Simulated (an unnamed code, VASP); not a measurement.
# NaAl2O3: VASP beside the unnamed code

```
CELL_PARAMETERS angstrom
3.48852 0.00000 0.00000
0.00000 3.48852 0.00000
0.00000 0.00000 7.58969
ATOMIC_POSITIONS crystal
Na 0.50000 0.50000 0.52328
Al 0.50000 0.50000 0.04203
Al 0.00000 0.00000 0.83244
O 0.00000 0.00000 0.61041
O 0.00000 0.50000 0.94383
O 0.50000 0.00000 0.94383
```

Alike in both runs: task relaxation of cell and atoms; functional PBE; k mesh 10 × 10 × 4; occupations gaussian, width 0.1 eV; no spin polarisation.

|  | VASP | unnamed code |
| --- | --- | --- |
| version | VASP 6.6.1 | unnamed code |
| potentials or method | VASP PAW PBE potentials, release 64 (Na_pv, Al, O) | scalar-relativistic, plane waves, PAW |
| plane-wave cutoff (eV) | 600 | 420 |
| valence electrons in the cell | 31 | 33 |

VASP gave:

| Item | Value |
| --- | --- |
| gap on the k mesh at the Fermi level, each at its own relaxed structure (eV) | none |
| relaxed volume (Å³/atom) | 15.45 |
| relaxed length of the cell vector where the two differ most in proportion (Å) | 7.640 |

Question: Estimate the unnamed code's values.

Answer: gap on the k mesh at the Fermi level, each at its own relaxed structure (eV): none; relaxed volume (Å³/atom): 15.59; relaxed length of the cell vector where the two differ most in proportion (Å): 7.697.

A gap of «none» marks a metal or a gap that the smearing closes. VASP's potentials hold 31 valence electrons a cell and the unnamed code's 33, so a difference there can come from the potentials and not from the codes.

Run times:

|  | VASP | unnamed code |
| --- | --- | --- |
| wall time | not given | 217 s |
| run on | 1 core | 1 thread |
| processor | virtual AMD Turin | Arm Neoverse N1 |
| launch command | `mpirun -np 1 vasp_std > vasp.out` | `dft run input.yaml --threads 1 --pin off --max-ram 2560MiB --backend cpu --events-out ev --progress --plain --runs-dir out` |

Each run was timed once on a host shared with other jobs, which can slow it. The unnamed code's time covers its whole relaxation, of 9 steps. The unnamed code was a development build. These times show the scale of the cost.
